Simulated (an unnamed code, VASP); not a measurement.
## One calculation of V, two programs

```
CELL_PARAMETERS angstrom
4.42456 0.00000 0.00000
-2.21228 3.83178 0.00000
0.00000 0.00000 2.38134
ATOMIC_POSITIONS crystal
V 0.00000 0.00000 0.00000
V 0.33333 0.66667 0.50000
V 0.66667 0.33333 0.50000
```

Alike in both runs: task single point; functional RPBE; k mesh 9 × 9 × 15; occupations fermi-dirac, width 0.1 eV; no spin polarisation.

```csv
,VASP,unnamed code
version,VASP 6.6.1,unnamed code
potentials or method,"VASP PAW PBE potentials, release 64 (V_sv)","plane waves (420 eV) with PAW, scalar-relativistic"
plane-wave cutoff (eV),520,420
valence electrons in the cell,39,39
```

```csv
,VASP,unnamed code,unnamed code less VASP
pressure (GPa),7.5,7.1,-0.37
"traceless stress, the component that is largest in VASP (GPa)",0.53,0.33,-0.202
```

VASP's potentials were made for PBE, not for RPBE.
